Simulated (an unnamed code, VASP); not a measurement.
## Sn: VASP beside the unnamed code

Contents of INCAR:

```
PREC = Accurate ; ENCUT = 600
EDIFF = 1E-6 ; ISMEAR = 0
SIGMA = 0.1 ; LREAL = False
LASPH = True ; NELM = 80
ALGO = Fast ; ISIF = 3
LWAVE = False ; LCHARG = False
GGA = PE ; IBRION = 2
NSW = 100 ; EDIFFG = -0.005
```

KPOINTS

```
regular mesh
0
Gamma
  16 16 16
```

File POSCAR:

```
Sn
1.0
   -1.6912200000      1.9546610000      2.1078700000
    1.6912200000     -1.9546610000      2.1078700000
    1.6912200000      1.9546610000     -2.1078700000
Sn
1
Direct
    0.0000000000      0.0000000000      0.0000000000
```

Input for the unnamed code:

```yaml
crystal:
  lattice:
    - [-1.69122, 1.954661, 2.10787]
    - [1.69122, -1.954661, 2.10787]
    - [1.69122, 1.954661, -2.10787]
  atoms:
    - { symbol: Sn, position: [0.0, 0.0, 0.0] }
basis:
  ecutwfc: 420
kpoints:
  mp_grid: { grid: [16, 16, 16] }
hamiltonian:
  xc: pbe
scf:
  occupations: { method: gaussian, width: 0.1 }
output:
  forces: true
  stress: true
  eigenvalues: true
relax:
  adjacent_minimum: "off"
  f_tol: 0.005
  max_steps: 80
  cell: { stress_tol: 0.05 }
```

Alike in both runs: task relaxation of cell and atoms; functional PBE; k mesh 16 × 16 × 16; occupations gaussian, width 0.1 eV; no spin polarisation.

```csv
,VASP,unnamed code
version,VASP 6.6.1,unnamed code
potentials or method,"VASP PAW PBE potentials, release 64 (Sn_d)","scalar-relativistic, plane waves, PAW"
plane-wave cutoff (eV),600,420
valence electrons in the cell,14,14
```

VASP gave:

| Property | Result |
| --- | --- |
| gap on the k mesh at the Fermi level, each at its own relaxed structure (eV) | none |
| relaxed volume (Å³/atom) | 27.82 |
| relaxed length of the cell vector where the two differ most in proportion (Å) | 3.324 |

Question: Estimate the unnamed code's values.

Answer: gap on the k mesh at the Fermi level, each at its own relaxed structure (eV): none; relaxed volume (Å³/atom): 27.84; relaxed length of the cell vector where the two differ most in proportion (Å): 3.325.

A gap of «none» marks a metal or a gap that the smearing closes.
